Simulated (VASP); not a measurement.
Input of a VASP 6.6.1 run:

The input INCAR:

```
SYSTEM = Ga
PREC     = Accurate       ! precision mode
ENCUT    = 500            ! plane-wave cutoff, eV
EDIFF    = 1E-6           ! SCF threshold, eV
ISMEAR   = -1             ! smearing method
SIGMA    = 0.03           ! smearing width, eV
LREAL    = .False.        ! projectors in reciprocal space
LASPH    = .True.         ! aspherical terms in the spheres
NELM     = 120            ! most SCF steps
ALGO     = Normal         ! electronic algorithm
ISIF     = 2              ! what is computed and relaxed
LWAVE    = .False.        ! write WAVECAR
LCHARG   = .False.        ! write CHGCAR
GGA      = PS             ! functional
NBANDS   = 12             ! bands
GGA_COMPAT= .False.
```

Contents of KPOINTS:

```
Automatic mesh
0
Gamma
  16 16 16
  0 0 0
```

Contents of POSCAR:

```
Ga
1.0
   -1.3759200000      1.3759200000      2.2290000000
    1.3759200000     -1.3759200000      2.2290000000
    1.3759200000      1.3759200000     -2.2290000000
Ga
1
Direct
    0.0000000000      0.0000000000      0.0000000000
```

Potentials or basis: VASP PAW PBE potentials, release 64 (Ga_d).

Run with:

```console
$ cat potpaw_PBE.64/Ga_d/POTCAR > POTCAR
$ mpirun -np 1 vasp_std > vasp.out
```

**Question.** Estimate the pressure.

**Answer.** 3.5 GPa.

**Question.** What does it give for the band gap on the k mesh?

**Answer.** Zero (an odd number of electrons rules out a gap without spin polarisation).

Stress tensor (GPa, compression positive):
```
4.31 0.00 0.00
0.00 4.31 0.00
0.00 0.00 1.80
```

Caveat: the cell differs from its parent crystal (equal xx and yy strain of -2 %); the cell stands under pressure; the PAW data sets were made with another functional, which shifts forces and pressure a little.

Timing: the PBEsol single point behind this took 48 s of wall time on one MPI rank of Intel Xeon 8481C. The host was shared with other jobs, which can slow a run.
